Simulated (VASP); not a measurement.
# PbF2 (Fm-3m) in VASP: settings compared, part 2 of 2

VASP 6.6.1. The steps go on from the part before.

## 3. Single point, PBEsol

File INCAR:

```
ALGO = Normal
EDIFF = 1E-6
ENCUT = 600
GGA = PS
GGA_COMPAT = F
ISIF = 2
ISMEAR = 0
LASPH = T
LCHARG = F
LREAL = F
LWAVE = F
NBANDS = 21
NELM = 120
PREC = Accurate
SIGMA = 0.1
```

File KPOINTS:

```
k-points
0
Gamma
  4 4 4
```

File POSCAR:

```
PbF2
1.0
    0.0000000000      2.9579484323      2.9579484323
    2.9579484323      0.0000000000      2.9579484323
    2.9579484323      2.9579484323      0.0000000000
Pb F
1 2
Direct
    0.0000000000      0.0000000000      0.0000000000
    0.7500000000      0.7500000000      0.7500000000
    0.2500000000      0.2500000000      0.2500000000
```

Potentials or basis: VASP PAW PBE potentials, release 64 (Pb_d, F).

Launch:

```sh
$ cat potpaw_PBE.64/Pb_d/POTCAR potpaw_PBE.64/F/POTCAR > POTCAR
$ mpirun -np 1 vasp_std > vasp.out
```

OUTCAR:

```text
EDIFF = 1E-6
   ENCUT = 600
   GGA = PS
   ISIF = 2
   ISMEAR = 0
   LASPH = T
   LREAL = F
   NELM = 120
   PREC = Accurate

 ion  position               nearest neighbor table
   1  0.000  0.000  0.000-   2 2.56   3 2.56   2 2.56   2 2.56   3 2.56   2 2.56   3 2.56   3 2.56

   2  0.750  0.750  0.750-   1 2.56   1 2.56   1 2.56   1 2.56
   3  0.250  0.250  0.250-   1 2.56   1 2.56   1 2.56   1 2.56

  LATTYP: Found a face centered cubic cell.
 ALAT       =     5.9158968646

  Lattice vectors:

 A1 = (   0.0000000000,   2.9579484323,   2.9579484323)
 A2 = (   2.9579484323,   0.0000000000,   2.9579484323)
 A3 = (   2.9579484323,   2.9579484323,   0.0000000000)

Analysis of symmetry for initial positions (statically):
=====================================================================
 Subroutine PRICEL returns:
 Original cell was already a primitive cell.

 Routine SETGRP: Setting up the symmetry group for a
 face centered cubic supercell.

 Subroutine GETGRP returns: Found 48 space group operations
[... 147 lines left out ...]
  free energy    TOTEN  =       -14.93927968 eV

  energy without entropy =      -14.93927968  energy(sigma->0) =      -14.93927968

 E-fermi :   2.2505     XC(G=0):  -9.6889

 val. band max:        1.8064271578   @ k =  -0.2500   0.5000   0.2500
 cond. band min:       6.1102225513   @ k =   0.5000   0.5000   0.0000
 fundamental gap:      4.3037953935
 Fermi energy:         2.2505028312

 k-point     1 :       0.0000    0.0000    0.0000
  band No.  band energies     occupation
      1     -19.2173      2.00000
      2     -18.5674      2.00000
      3     -12.5640      2.00000
      4     -12.5640      2.00000
      5     -12.5640      2.00000
      6     -12.4976      2.00000
[... 181 lines left out ...]
     20      17.8441      0.00000
     21      17.8441      0.00000

------------------------ aborting loop because EDIFF is reached ----------------------------------------

  FORCE on cell =-STRESS in cart. coord.  units (eV):
  Direction    XX          YY          ZZ          XY          YZ          ZX
  --------------------------------------------------------------------------------------
  -------------------------------------------------------------------------------------
  Total       -0.2848252     -0.2848252     -0.2848252      0.0000000      0.0000000     -0.0000000
  in kB       -8.8163168     -8.8163168     -8.8163168      0.0000000      0.0000000     -0.0000000
  external PRESSURE =      -8.8163168 kB  Pullay stress =       0.0000000 kB

 VOLUME and BASIS-vectors are now :
 -----------------------------------------------------------------------------
  energy-cutoff  :      600.00
  volume of cell :       51.76
      direct lattice vectors                 reciprocal lattice vectors
     0.000000000  2.957948432  2.957948432    -0.169036077  0.169036077  0.169036077
     2.957948432  0.000000000  2.957948432     0.169036077 -0.169036077  0.169036077
     2.957948432  2.957948432  0.000000000     0.169036077  0.169036077 -0.169036077

 POSITION                                       TOTAL-FORCE (eV/Angst)
 -----------------------------------------------------------------------------------
      0.00000      0.00000      0.00000         0.000000     -0.000000      0.000000
      4.43692      4.43692      4.43692        -0.000000     -0.000000      0.000000
      1.47897      1.47897      1.47897         0.000000      0.000000     -0.000000
 -----------------------------------------------------------------------------------
    total drift:                                0.000000      0.000000      0.000000

  FREE ENERGIE OF THE ION-ELECTRON SYSTEM (eV)
  ---------------------------------------------------
  free  energy   TOTEN  =       -14.9392796840 eV

  energy  without entropy=      -14.9392796840  energy(sigma->0) =      -14.93927968
```

OSZICAR:

```text
N       E                     dE             d eps       ncg     rms          rms(c)
DAV:   1     0.319573227455E+03    0.31957E+03   -0.15986E+04   336   0.169E+03
DAV:   2     0.167370219532E+02   -0.30284E+03   -0.28352E+03   354   0.464E+02
DAV:   3    -0.153967795104E+02   -0.32134E+02   -0.31664E+02   404   0.150E+02
DAV:   4    -0.165283168997E+02   -0.11315E+01   -0.11299E+01   386   0.270E+01
DAV:   5    -0.165617826429E+02   -0.33466E-01   -0.33463E-01   418   0.536E+00    0.715E+00
DAV:   6    -0.149668375493E+02    0.15949E+01   -0.71958E+00   461   0.215E+01    0.264E+00
DAV:   7    -0.149498963101E+02    0.16941E-01   -0.38657E-01   346   0.382E+00    0.151E+00
DAV:   8    -0.149407260894E+02    0.91702E-02   -0.94121E-02   361   0.330E+00    0.511E-01
DAV:   9    -0.149379550387E+02    0.27711E-02   -0.17521E-02   437   0.964E-01    0.101E-01
DAV:  10    -0.149392759312E+02   -0.13209E-02   -0.19619E-03   336   0.407E-01    0.354E-02
DAV:  11    -0.149392600434E+02    0.15888E-04   -0.12628E-04   381   0.116E-01    0.149E-02
DAV:  12    -0.149392800786E+02   -0.20035E-04   -0.66535E-05   354   0.764E-02    0.118E-02
DAV:  13    -0.149392796441E+02    0.43449E-06   -0.19089E-05   380   0.418E-02    0.269E-03
DAV:  14    -0.149392796840E+02   -0.39883E-07   -0.11211E-06   319   0.727E-03
   1 F= -.14939280E+02 E0= -.14939280E+02  d E =-.151491E-10
```

stdout:

```text
POSCAR found type information on POSCAR PbF
 POSCAR found :  2 types and       3 ions
 scaLAPACK will be used
 -----------------------------------------------------------------------------
|                                                                             |
|                                                                             |
|     You enforced a specific xc type in the INCAR file but a different       |
|     I HOPE YOU KNOW WHAT YOU ARE DOING!                                     |
|                                                                             |
 -----------------------------------------------------------------------------

 LDA part: xc-table for (Slater+PW92), standard interpolation
 POSCAR, INCAR and KPOINTS ok, starting setup
 FFT: planning ... GRIDC
 FFT: planning ... GRID_SOFT
 FFT: planning ... GRID
 WAVECAR not read
 entering main loop
```

It took 28 s on 1 thread of Intel Xeon 8259CL, shared host; peak memory 0.2 GiB.

What came out:

| Property | Result |
| --- | --- |
| Free energy | -14.9393 eV |
| Pressure | -0.9 GPa |
| Band gap on the k mesh | 4.30 eV (least direct gap 4.46 eV) |

Caveat: the k points lie up to 0.46 Å⁻¹ apart; the PAW data sets were made with another functional, which shifts forces and pressure a little; spin-orbit coupling is left out, which moves the levels of the heavy elements.
